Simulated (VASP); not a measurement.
LaLuAs2, 16 atoms in the cell. The typed cell holds 16 atoms: a = 8.457 Å, b = 8.457 Å, c = 5.959 Å, α = 90.00°, β = 90.00°, γ = 90.00°. 

- Program: VASP 6.6.1
- Task: single point
- Functional: PBE
- Potentials or basis: VASP PAW PBE potentials, release 64 (La, As, Lu)
- Cutoff: 520 eV
- k mesh: 2 × 2 × 2
- Occupations: fermi-dirac, width 0.086 eV
- Spin: no spin polarisation
- Dipole correction: no
- Further INCAR settings: LREAL = Auto; ALGO = Normal; EDIFF = 1e-07; NBANDS = 106

Potentials or basis: VASP PAW PBE potentials, release 64 (La, As, Lu).

Run with:

```console
$ cat potpaw_PBE.64/La/POTCAR potpaw_PBE.64/As/POTCAR potpaw_PBE.64/Lu/POTCAR > POTCAR
$ mpirun -np 1 vasp_std > vasp.out
```

Hardware: 1 thread of Intel(R) Xeon(R) 6975P-C (Granite Rapids), with other jobs on the host.

Question: How long does it take, and how much memory?

Answer: It took 12 min on 1 thread of Intel(R) Xeon(R) 6975P-C (Granite Rapids), with other jobs on the host, peak memory 0.6 GiB. Counts: scf iterations 22, k points 8.
